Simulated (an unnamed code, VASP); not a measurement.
# TaN: VASP beside the unnamed code

File INCAR:

```
ALGO = Normal
EDIFF = 1E-8
ENCUT = 520
GGA = PE
GGA_COMPAT = False
ISIF = 2
ISMEAR = -1
LASPH = True
LCHARG = False
LEFG = True
LREAL = False
LWAVE = False
NBANDS = 26
NELM = 120
PREC = Accurate
SIGMA = 0.15
```

Contents of KPOINTS:

```
k-points
0
Gamma
  18 18 8
```

The input POSCAR:

```
TaN
1.0
    3.1541941888      0.0000000000      0.0000000000
   -1.5770970944      2.7316122959      0.0000000000
    0.0000000000      0.0000000000      6.0997039666
Ta N
2 2
Direct
    0.3333333333      0.6666666667      0.0301068635
    0.6666666667      0.3333333333      0.5301068635
    0.3333333333      0.6666666667      0.3548931365
    0.6666666667      0.3333333333      0.8548931365
```

Input for the unnamed code:

```yaml
crystal:
  lattice:
    - [3.1541941881, 0.0, 0.0]
    - [-1.577097094, 2.7316122954, 0.0]
    - [0.0, 0.0, 6.0997039709]
  atoms:
    - { symbol: Ta, position: [0.3333333333, 0.6666666667, 0.0301068636] }
    - { symbol: Ta, position: [0.6666666667, 0.3333333333, 0.5301068636] }
    - { symbol: "N", position: [0.3333333333, 0.6666666667, 0.3548931364] }
    - { symbol: "N", position: [0.6666666667, 0.3333333333, 0.8548931364] }
basis:
  ecutwfc: 420
kpoints:
  mp_grid: { grid: [18, 18, 8] }
hamiltonian:
  xc: pbe
scf:
  occupations: { method: fermi_dirac, width: 0.15 }
output:
  forces: true
  stress: true
  eigenvalues: true
  efg: {}
checkpoint:
  read: start.run
  write: ck
  compress: false
  write_wavefunctions: false
  write_every: 100000
```

Alike in both runs: task electric field gradients; functional PBE; k mesh 18 × 18 × 8; occupations fermi-dirac, width 0.15 eV; no spin polarisation.

|  | VASP | unnamed code |
| --- | --- | --- |
| version | VASP 6.6.1 | unnamed code |
| potentials or method | VASP PAW PBE potentials, release 64 (Ta_sv_GW, N) | scalar-relativistic, plane waves, PAW |
| plane-wave cutoff (eV) | 520 | 420 |
| valence electrons in the cell | 36 | 36 |

The unnamed code gave:

- gap on the k mesh at the Fermi level (eV): none
- rms of the force components (eV/Å): 0.000
- size of Vzz on the site where it differs most (V/Å²): 146.1

Problem. Which values does VASP return?

Solution. gap on the k mesh at the Fermi level (eV): none; rms of the force components (eV/Å): 0.004; size of Vzz on the site where it differs most (V/Å²): 157.7.

Atom by atom the forces differ by 0.004 eV/Å (rms over components). A gap of «none» marks a metal or a gap that the smearing closes.

Neither program's run includes spin-orbit coupling.

Run times:

- unnamed code: 6.8 s of wall time on 1 thread of an Intel Xeon 6975P-C (Granite Rapids), started by `dft run input.yaml --threads 1 --pin off --max-ram 3072MiB --backend cpu --events-out ev --progress --plain --runs-dir out`.

Each time is that of a single run on a host shared with other jobs, which can slow it. A run may also have computed things that aren't shown. The unnamed code was a development build.
